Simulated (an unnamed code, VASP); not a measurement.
This is a calculation of CdO for VASP 6.6.1.

File INCAR:

```
SYSTEM = CdO
PREC = Accurate
ENCUT = 600
EDIFF = 1E-6
ISMEAR = 0
SIGMA = 0.05
LREAL = .False.
LASPH = .True.
NELM = 120
ALGO = Normal
ISIF = 2
LWAVE = .False.
LCHARG = .True.
GGA = PS
LELF = .True.
LVHAR = .True.
NBANDS = 16
GGA_COMPAT = .False.
```

File KPOINTS:

```
Automatic mesh
0
Gamma
  10 10 10
  0 0 0
```

File POSCAR:

```
CdO
1.0
    3.3226947600      0.0000000000      0.0000000000
    1.6613473800      2.8775380712      0.0000000000
    1.6613473800      0.9591793571      2.7129689110
Cd O
1 1
Direct
    0.0000000000      0.0000000000      0.0000000000
    0.5000000000      0.5000000000      0.5000000000
```

Potentials or basis: VASP PAW PBE potentials, release 64 (Cd, O).

Launch:

```bash
$ cat potpaw_PBE.64/Cd/POTCAR potpaw_PBE.64/O/POTCAR > POTCAR
$ mpirun -np 1 vasp_std > vasp.out
```

Q: Translate it to the unnamed code. Potentials there: all-electron LAPW, scalar-relativistic.

A: As run (the cutoff follows the program's own potentials):

File input.yaml:

```yaml
crystal:
  lattice:
    - [3.32269476, 0.0, 0.0]
    - [1.66134738, 2.8775380712, 0.0]
    - [1.66134738, 0.9591793571, 2.712968911]
  atoms:
    - { symbol: Cd, position: [0.0, 0.0, 0.0] }
    - { symbol: O, position: [0.5, 0.5, 0.5] }
kpoints:
  mp_grid: { grid: [10, 10, 10] }
scf:
  occupations: { method: gaussian, width: 0.05 }
hamiltonian:
  xc: pbesol
  pseudopotentials: { kind: all_electron, lapw: { basis_error: 0.001 } }
output:
  forces: true
  stress: true
  eigenvalues: true
```

Potentials or basis: all-electron LAPW, scalar-relativistic.

Launch:

```sh
$ dft run input.yaml --threads 1 --pin off --max-ram 3072MiB --backend cpu --events-out ev --progress --plain --runs-dir out
```

Both were run:

|  | VASP | unnamed code | unnamed code less VASP |
| --- | --- | --- | --- |
| gap on the k mesh at the Fermi level (eV) | none | none | - |
| pressure (GPa) | 0.5 | -0.8 | -1.31 |

VASP's potentials were made for PBE, not for PBEsol. A gap of «none» marks a metal or a gap that the smearing closes. The unnamed code ran all-electron here, and VASP with PAW potentials.

Time and hardware:

|  | VASP | unnamed code |
| --- | --- | --- |
| wall time | not given | 9.8 s |
| run on | 1 core | 1 thread |
| processor | Intel Xeon Platinum 8375C (Ice Lake) | Intel Xeon Platinum 8259CL (Skylake/Cascade Lake) |
| launch command | `mpirun -np 1 vasp_std > vasp.out` | `dft run input.yaml --threads 1 --pin off --max-ram 3072MiB --backend cpu --events-out ev --progress --plain --runs-dir out` |

Each run was timed once on a host shared with other jobs, which can slow it. A time includes anything else that the run computed. The unnamed code was a development build.
